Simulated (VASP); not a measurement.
# Cs3CdBr5 (I4/mcm) in VASP: settings compared

The runs below take Cs3CdBr5 through single point, with PBE, r2SCAN.

All numbers are computed with VASP 6.6.1; they aren't measurements. Logs are shortened: lines on timing, memory, paths and dates and some standing lists are left out, and cuts for length are marked.

**1. The cell of the first run**

Symmetry: I4/mcm, No. 140, tetragonal system. Conventional cell: a = 9.633 Å, b = 9.633 Å, c = 15.981 Å, α = 90.00°, β = 90.00°, γ = 90.00°. Within 4.7 Å of Cs (site symmetry m2m) lie 8 Br at 3.56 to 3.82 Å and 1 Cs at 4.27 Å and 2 Cd at 4.53 Å. Within 5.5 Å of Cs (site symmetry 422) lie 10 Br at 3.99 to 4.00 Å and 4 Cd at 4.82 Å and 8 Cs at 5.40 Å. Within 3.4 Å of Cd (site symmetry -42m) lie 4 Br at 2.60 Å. Within 3.4 Å of Br (site symmetry m) lie 1 Cd at 2.60 Å. Br (site symmetry 4/m) has 6 Cs at 3.64 to 4.00 Å and 8 Br at 4.38 Å within 4.8 Å.

**2. Single point, PBE**

File INCAR:

```
SYSTEM = Cs3CdBr5
PREC = Accurate ; ENCUT = 520
EDIFF = 1E-6 ; ISMEAR = -1
SIGMA = 0.02 ; LREAL = Auto
LASPH = .True. ; NELM = 80
ALGO = Normal ; ISIF = 2
LWAVE = .False. ; LCHARG = .True.
GGA = PE ; LELF = .True.
LVHAR = .True. ; NBANDS = 89
LUSENCCL = .False.
```

File KPOINTS:

```
regular mesh
0
Gamma
  4 4 4
  0 0 0
```

File POSCAR:

```
Cs3CdBr5
1.0
   -4.8164614449      4.8164614449      7.9905265053
    4.8164614449     -4.8164614449      7.9905265053
    4.8164614449      4.8164614449     -7.9905265053
Cs Cd Br
6 2 10
Direct
    0.1565866426      0.6565866426      0.8131732852
    0.8434133574      0.3434133574      0.1868267148
    0.6565866426      0.8434133574      0.5000000000
    0.3434133574      0.1565866426      0.5000000000
    0.7500000000      0.7500000000      0.0000000000
    0.2500000000      0.2500000000      0.0000000000
    0.2500000000      0.7500000000      0.5000000000
    0.7500000000      0.2500000000      0.5000000000
    0.8023425778      0.3023425778      0.8027037190
    0.4996388588      0.9996388588      0.1972962810
    0.3023425778      0.4996388588      0.5000000000
    0.9996388588      0.8023425778      0.5000000000
    0.1976574222      0.6976574222      0.1972962810
    0.5003611412      0.0003611412      0.8027037190
    0.6976574222      0.5003611412      0.5000000000
    0.0003611412      0.1976574222      0.5000000000
    0.0000000000      0.0000000000      0.0000000000
    0.5000000000      0.5000000000      0.0000000000
```

Potentials or basis: VASP PAW PBE potentials, release 64 (Cs_sv, Cd, Br).

On the command line:

```bash
$ cat potpaw_PBE.64/Cs_sv/POTCAR potpaw_PBE.64/Cd/POTCAR potpaw_PBE.64/Br/POTCAR > POTCAR
$ mpirun -np 1 vasp_std > vasp.out
```

OUTCAR:

```text
SYSTEM = Cs3CdBr5
   PREC = Accurate
   ENCUT = 520
   EDIFF = 1E-6
   ISMEAR = -1
   LREAL = Auto
   LASPH = .True.
   NELM = 80
   ISIF = 2
   GGA = PE

 ion  position               nearest neighbor table
   1  0.157  0.657  0.813-
   2  0.843  0.343  0.187-
   3  0.657  0.843  0.500-
   4  0.343  0.157  0.500-
   5  0.750  0.750  0.000-
   6  0.250  0.250  0.000-
   7  0.250  0.750  0.500-  11 2.60  12 2.60  13 2.60  14 2.60
   8  0.750  0.250  0.500-   9 2.60  10 2.60  15 2.60  16 2.60
   9  0.802  0.302  0.803-   8 2.60
  10  0.500  1.000  0.197-   8 2.60
  11  0.302  0.500  0.500-   7 2.60
  12  1.000  0.802  0.500-   7 2.60
  13  0.198  0.698  0.197-   7 2.60
  14  0.500  0.000  0.803-   7 2.60
  15  0.698  0.500  0.500-   8 2.60
  16  0.000  0.198  0.500-   8 2.60
  17  0.000  0.000  0.000-
  18  0.500  0.500  0.000-

  LATTYP: Found a body centered tetragonal cell.
 ALAT       =     9.6329228898
 C/A-ratio  =     1.6590035230

  Lattice vectors:

 A1 = (  -4.8164614449,   4.8164614449,   7.9905265053)
 A2 = (   4.8164614449,  -4.8164614449,   7.9905265053)
 A3 = (   4.8164614449,   4.8164614449,  -7.9905265053)

Analysis of symmetry for initial positions (statically):
=====================================================================
 Subroutine PRICEL returns:
 Original cell was already a primitive cell.

 Routine SETGRP: Setting up the symmetry group for a
 body centered tetragonal supercell.

 Subroutine GETGRP returns: Found 16 space group operations
 (whereof  8 operations were pure point group operations)
 out of a pool of 16 trial point group operations.

The static configuration has the point symmetry C_4h.
 The point group associated with its full space group is D_4h.

Analysis of symmetry for dynamics (positions and initial velocities):
=====================================================================
 Subroutine PRICEL returns:
 Original cell was already a primitive cell.

 Routine SETGRP: Setting up the symmetry group for a
 body centered tetragonal supercell.

 Subroutine GETGRP returns: Found 16 space group operations
 (whereof  8 operations were pure point group operations)
 out of a pool of 16 trial point group operations.

The dynamic configuration has the point symmetry C_4h.
 The point group associated with its full space group is D_4h.

 Subroutine INISYM returns: Found 16 space group operations
 (whereof  8 operations are pure point group operations),
 and found     1 'primitive' translations
[... 119 lines left out ...]
   IBRION =     -1    ionic relax: 0-MD 1-quasi-New 2-CG
   NFREE  =      0    steps in history (QN), initial steepest desc. (CG)
   ISIF   =      2    stress and relaxation
   ISYM   =      2    0-nonsym 1-usesym 2-fastsym
   POTIM  = 0.5000    time-step for ionic-motion
   TEBEG  =    0.0;   TEEND  =   0.0 temperature during run
   PSTRESS=    0.0 pullay stress
   NELECT =     148.0000    total number of electrons
   NUPDOWN=      -1.0000    fix difference up-down
   EMIN   =  10.00;   EMAX   =-10.00  energy-range for DOS
   EFERMI =   0.00;   METHOD = LEGACY
   ISMEAR =    -1;   SIGMA  =   0.02  broadening in eV -4-tet -1-fermi 0-gaus
   EFERMI_NEDOS =   21; number of points for ismear=-14 and -15
   IALGO  =     38    algorithm
   IMIX   =      4    mixing-type and parameters
     AMIX     =   0.40;   BMIX     =  1.00
     AMIX_MAG =   1.60;   BMIX_MAG =  1.00
  volume/ion in A,a.u.               =      41.19       277.98
  Fermi-wavevector in a.u.,A,eV,Ry     =   0.956749  1.807994 12.454358  0.915369
  Thomas-Fermi vector in A             =   2.085706
   LORBIT       =      0    0 simple, 1 ext, 2 COOP (PROOUT), +10 PAW based schemes
   GGA     = PE    functional components
   LHFCALC =     F    Hartree Fock is set to
   AEXX    =    0.0000 exact exchange contribution
   IVDW    =     0    specifies the selected vdW correction
   LEPSILON=     F    determine dielectric tensor
   LRPA    =     F    only Hartree local field effects (RPA)
 non-spin polarized calculation
  energy-cutoff  :      520.00
  volume of cell :      741.47
 maximum number of plane-waves:     20012
 NGX is ok and might be reduce to    80

 number of electron     148.0000002 magnetization

 Free energy of the ion-electron system (eV)
  ---------------------------------------------------
  ext. energy  EPLUGINS =         0.00000000
  ---------------------------------------------------
  free energy    TOTEN  =       -50.38837127 eV

  energy without entropy =      -50.38837127  energy(sigma->0) =      -50.38837127

 E-fermi :  -0.2218     XC(G=0):  -7.5740

 val. band max:       -0.7012790885   @ k =   0.5000   0.5000   0.5000
 cond. band min:       2.4227083797   @ k =   0.0000   0.0000   0.0000
 fundamental gap:      3.1239874682
 Fermi energy:        -0.2217844009

 k-point     1 :       0.0000    0.0000    0.0000
  band No.  band energies     occupation
      1     -20.7149      2.00000
      2     -20.7141      2.00000
      3     -20.5733      2.00000
      4     -20.5591      2.00000
      5     -20.5404      2.00000
      6     -20.5404      2.00000
[... 1146 lines left out ...]
     85       5.2529      0.00000
     86       5.5896      0.00000
 [bands above 86 left out]

------------------------ aborting loop because EDIFF is reached ----------------------------------------

  FORCE on cell =-STRESS in cart. coord.  units (eV):
  Direction    XX          YY          ZZ          XY          YZ          ZX
  --------------------------------------------------------------------------------------
  -------------------------------------------------------------------------------------
  Total        3.5050996      3.5050996      3.5662031      0.0000000      0.0000000      0.0000000
  in kB        7.5738967      7.5738967      7.7059305      0.0000000      0.0000000      0.0000000
  external PRESSURE =       7.6179080 kB  Pullay stress =       0.0000000 kB

 VOLUME and BASIS-vectors are now :
 -----------------------------------------------------------------------------
  energy-cutoff  :      520.00
  volume of cell :      741.47
      direct lattice vectors                 reciprocal lattice vectors
    -4.816461445  4.816461445  7.990526505     0.000000000  0.103810651  0.062574099
     4.816461445 -4.816461445  7.990526505     0.103810651  0.000000000  0.062574099
     4.816461445  4.816461445 -7.990526505     0.103810651  0.103810651  0.000000000

 POSITION                                       TOTAL-FORCE (eV/Angst)
 -----------------------------------------------------------------------------------
      6.32485      1.50839     -0.00000         0.015824      0.015824      0.000000
     -1.50839      3.30807      7.99053        -0.015824     -0.015824      0.000000
      3.30807      1.50839      7.99053        -0.015824      0.015824      0.000000
      1.50839      3.30807      0.00000         0.015824     -0.015824      0.000000
      0.00000      0.00000     11.98579         0.000000      0.000000      0.000000
      0.00000      0.00000      3.99526         0.000000      0.000000      0.000000
[... 10 lines left out ...]
      0.00000      0.00000      0.00000         0.000000      0.000000      0.000000
      0.00000      0.00000      7.99053         0.000000     -0.000000      0.000000
 -----------------------------------------------------------------------------------
    total drift:                                0.000000     -0.000000      0.000000

  FREE ENERGIE OF THE ION-ELECTRON SYSTEM (eV)
  ---------------------------------------------------
  free  energy   TOTEN  =       -50.3883712672 eV

  energy  without entropy=      -50.3883712672  energy(sigma->0) =      -50.38837127
```

Run time: 3.3 min. Hardware: 1 × NVIDIA H100 80GB with 1 thread of AMD EPYC 7R13 (Zen 3), shared host; peak memory 2.1 GiB.

What came out:

```yaml
Free_energy: -50.3884 eV
Pressure: 0.8 GPa
Largest_force: 0.112 eV/Å
Band_gap_on_the_k_mesh: 3.12 eV (least direct gap 3.14 eV)
```

Forces in eV/Å, atoms in the order of the input:
```
Cs   0.016  0.016  0.000
Cs  -0.016 -0.016  0.000
Cs  -0.016  0.016  0.000
Cs   0.016 -0.016  0.000
Cs   0.000  0.000  0.000
Cs   0.000  0.000  0.000
Cd   0.000  0.000  0.000
Cd   0.000  0.000  0.000
Br   0.065  0.065 -0.065
Br  -0.065 -0.065 -0.065
Br  -0.065  0.065 -0.065
Br   0.065 -0.065 -0.065
Br  -0.065 -0.065  0.065
Br   0.065  0.065  0.065
Br   0.065 -0.065  0.065
Br  -0.065  0.065  0.065
Br   0.000  0.000  0.000
Br   0.000  0.000  0.000
```

Levels at points of the mesh, in eV from the valence-band top:
```csv
k point,band 71,band 72,band 73,band 74,band 75,band 76,band 77,band 78
"(0.00, 0.00, 0.00)",-0.14,-0.07,-0.02,-0.02,3.12,3.98,5.47,5.51
"(0.50, 0.00, 0.00)",-0.14,-0.14,-0.11,-0.11,3.76,3.76,5.30,5.30
"(0.50, 0.50, 0.00)",-0.15,-0.08,-0.02,-0.01,3.74,3.79,5.08,5.31
"(0.50, 0.50, 0.50)",-0.21,-0.05,-0.05,0.00,3.76,3.92,4.93,5.50
```

Caveat: spin-orbit coupling is left out, which moves the levels of the heavy elements. A k mesh can miss the band edges.

**3. Single point, PBE**

This run uses another cell than the first one, of 43.80 Å³/atom.

File INCAR:

```
PREC = Accurate
ENCUT = 520
EDIFF = 1E-6
ISMEAR = -1
SIGMA = 0.02
LREAL = Auto
LASPH = T
NELM = 60
ALGO = Normal
ISIF = 2
LWAVE = F
LCHARG = F
GGA = PE
NBANDS = 89
LUSENCCL = F
```

File KPOINTS:

```
Automatic mesh
0
Gamma
  4 4 4
```

File POSCAR:

```
Cs3CdBr5
1.0
   -4.9351780769      4.9351780769      8.0920737719
    4.9351780769     -4.9351780769      8.0920737719
    4.9351780769      4.9351780769     -8.0920737719
Cs Cd Br
6 2 10
Direct
    0.1614448916      0.6614448916      0.8228897832
    0.8385551084      0.3385551084      0.1771102168
    0.6614448916      0.8385551084      0.5000000000
    0.3385551084      0.1614448916      0.5000000000
    0.7500000000      0.7500000000      0.0000000000
    0.2500000000      0.2500000000      0.0000000000
    0.2500000000      0.7500000000      0.5000000000
    0.7500000000      0.2500000000      0.5000000000
    0.7984495794      0.2984495794      0.7958651797
    0.5025843997      1.0025843997      0.2041348203
    0.2984495794      0.5025843997      0.5000000000
    1.0025843997      0.7984495794      0.5000000000
    0.2015504206      0.7015504206      0.2041348203
    0.4974156003     -0.0025843997      0.7958651797
    0.7015504206      0.4974156003      0.5000000000
   -0.0025843997      0.2015504206      0.5000000000
    0.0000000000      0.0000000000      0.0000000000
    0.5000000000      0.5000000000      0.0000000000
```

Potentials or basis: VASP PAW PBE potentials, release 64 (Cs_sv, Cd, Br).

On the command line:

```bash
$ cat potpaw_PBE.64/Cs_sv/POTCAR potpaw_PBE.64/Cd/POTCAR potpaw_PBE.64/Br/POTCAR > POTCAR
$ mpirun -np 1 vasp_std > vasp.out
```

OUTCAR:

```text
PREC = Accurate
   ENCUT = 520
   EDIFF = 1E-6
   ISMEAR = -1
   LREAL = Auto
   LASPH = T
   NELM = 60
   ISIF = 2
   GGA = PE

 ion  position               nearest neighbor table
   1  0.161  0.661  0.823-
   2  0.839  0.339  0.177-
   3  0.661  0.839  0.500-
   4  0.339  0.161  0.500-
   5  0.750  0.750  0.000-
   6  0.250  0.250  0.000-
   7  0.250  0.750  0.500-  11 2.62  12 2.62  13 2.62  14 2.62
   8  0.750  0.250  0.500-   9 2.62  10 2.62  15 2.62  16 2.62
   9  0.798  0.298  0.796-   8 2.62
  10  0.503  0.003  0.204-   8 2.62
  11  0.298  0.503  0.500-   7 2.62
  12  0.003  0.798  0.500-   7 2.62
  13  0.202  0.702  0.204-   7 2.62
  14  0.497  0.997  0.796-   7 2.62
  15  0.702  0.497  0.500-   8 2.62
  16  0.997  0.202  0.500-   8 2.62
  17  0.000  0.000  0.000-
  18  0.500  0.500  0.000-

  LATTYP: Found a body centered tetragonal cell.
 ALAT       =     9.8703561538
 C/A-ratio  =     1.6396720941

  Lattice vectors:

 A1 = (  -4.9351780769,   4.9351780769,   8.0920737719)
 A2 = (   4.9351780769,  -4.9351780769,   8.0920737719)
 A3 = (   4.9351780769,   4.9351780769,  -8.0920737719)

Analysis of symmetry for initial positions (statically):
=====================================================================
 Subroutine PRICEL returns:
 Original cell was already a primitive cell.

 Routine SETGRP: Setting up the symmetry group for a
 body centered tetragonal supercell.

 Subroutine GETGRP returns: Found 16 space group operations
 (whereof  8 operations were pure point group operations)
 out of a pool of 16 trial point group operations.

The static configuration has the point symmetry C_4h.
 The point group associated with its full space group is D_4h.

Analysis of symmetry for dynamics (positions and initial velocities):
[... 152 lines left out ...]
     AMIX_MAG =   1.60;   BMIX_MAG =  1.00
  volume/ion in A,a.u.               =      43.80       295.56
  Fermi-wavevector in a.u.,A,eV,Ry     =   0.937390  1.771410 11.955435  0.878700
  Thomas-Fermi vector in A             =   2.064496
   LORBIT       =      0    0 simple, 1 ext, 2 COOP (PROOUT), +10 PAW based schemes
   GGA     = PE    functional components
   LHFCALC =     F    Hartree Fock is set to
   AEXX    =    0.0000 exact exchange contribution
   IVDW    =     0    specifies the selected vdW correction
   LEPSILON=     F    determine dielectric tensor
   LRPA    =     F    only Hartree local field effects (RPA)
 non-spin polarized calculation
  energy-cutoff  :      520.00
  volume of cell :      788.36
 maximum number of plane-waves:     21256
   NGX = 39   NGY = 39   NGZ = 39

 number of electron     148.0000009 magnetization

 Free energy of the ion-electron system (eV)
  ---------------------------------------------------
  ext. energy  EPLUGINS =         0.00000000
  ---------------------------------------------------
  free energy    TOTEN  =       -50.48734680 eV

  energy without entropy =      -50.48734680  energy(sigma->0) =      -50.48734680

 E-fermi :  -0.4641     XC(G=0):  -7.3079

 val. band max:       -0.9859035759   @ k =   0.5000   0.5000   0.5000
 cond. band min:       2.0673093622   @ k =   0.0000   0.0000   0.0000
 fundamental gap:      3.0532129380
 Fermi energy:        -0.4640521942

 k-point     1 :       0.0000    0.0000    0.0000
  band No.  band energies     occupation
      1     -21.1459      2.00000
      2     -21.1455      2.00000
      3     -20.9216      2.00000
      4     -20.9110      2.00000
      5     -20.9025      2.00000
      6     -20.9025      2.00000
[... 1146 lines left out ...]
     85       4.9299      0.00000
     86       5.1283      0.00000
 [bands above 86 left out]

------------------------ aborting loop because EDIFF is reached ----------------------------------------

  FORCE on cell =-STRESS in cart. coord.  units (eV):
  Direction    XX          YY          ZZ          XY          YZ          ZX
  --------------------------------------------------------------------------------------
  -------------------------------------------------------------------------------------
  Total        0.2667285      0.2667285      0.3327473      0.0000000     -0.0000000      0.0000000
  in kB        0.5420689      0.5420689      0.6762381      0.0000000     -0.0000000      0.0000000
  external PRESSURE =       0.5867920 kB  Pullay stress =       0.0000000 kB

 VOLUME and BASIS-vectors are now :
 -----------------------------------------------------------------------------
  energy-cutoff  :      520.00
  volume of cell :      788.36
      direct lattice vectors                 reciprocal lattice vectors
    -4.935178077  4.935178077  8.092073772     0.000000000  0.101313467  0.061788858
     4.935178077 -4.935178077  8.092073772     0.101313467  0.000000000  0.061788858
     4.935178077  4.935178077 -8.092073772     0.101313467  0.101313467  0.000000000

 POSITION                                       TOTAL-FORCE (eV/Angst)
 -----------------------------------------------------------------------------------
      6.52870      1.59352      0.00000        -0.001047     -0.001047     -0.000000
     -1.59352      3.34166      8.09207         0.001047      0.001047     -0.000000
      3.34166      1.59352      8.09207         0.001047     -0.001047     -0.000000
      1.59352      3.34166      0.00000        -0.001047      0.001047     -0.000000
      0.00000      0.00000     12.13811         0.000000      0.000000     -0.000000
      0.00000      0.00000      4.04604        -0.000000     -0.000000     -0.000000
[... 10 lines left out ...]
      0.00000      0.00000      0.00000         0.000000      0.000000     -0.000000
      0.00000      0.00000      8.09207         0.000000     -0.000000     -0.000000
 -----------------------------------------------------------------------------------
    total drift:                                0.000000     -0.000000      0.000000

  FREE ENERGIE OF THE ION-ELECTRON SYSTEM (eV)
  ---------------------------------------------------
  free  energy   TOTEN  =       -50.4873468048 eV

  energy  without entropy=      -50.4873468048  energy(sigma->0) =      -50.48734680
```

Wall time 3.8 min (1 × NVIDIA H100 80GB with 1 thread of AMD EPYC 7R13 (Zen 3), shared host); peak memory 2.1 GiB.

Results:

```
Free energy            : -50.4873 eV
Pressure               : 0.1 GPa
Largest force          : 0.038 eV/Å
Band gap on the k mesh : 3.05 eV (least direct gap 3.07 eV)
```

Forces on the atoms (eV/Å):
```
Cs  -0.001 -0.001  0.000
Cs   0.001  0.001  0.000
Cs   0.001 -0.001  0.000
Cs  -0.001  0.001  0.000
Cs   0.000  0.000  0.000
Cs   0.000  0.000  0.000
Cd   0.000  0.000  0.000
Cd   0.000  0.000  0.000
Br   0.022  0.022 -0.021
Br  -0.022 -0.022 -0.021
Br  -0.022  0.022 -0.021
Br   0.022 -0.022 -0.021
Br  -0.022 -0.022  0.021
Br   0.022  0.022  0.021
Br   0.022 -0.022  0.021
Br  -0.022  0.022  0.021
Br   0.000  0.000  0.000
Br   0.000  0.000  0.000
```

Caveat: spin-orbit coupling is left out, which moves the levels of the heavy elements.

[end of part 1 of 2]
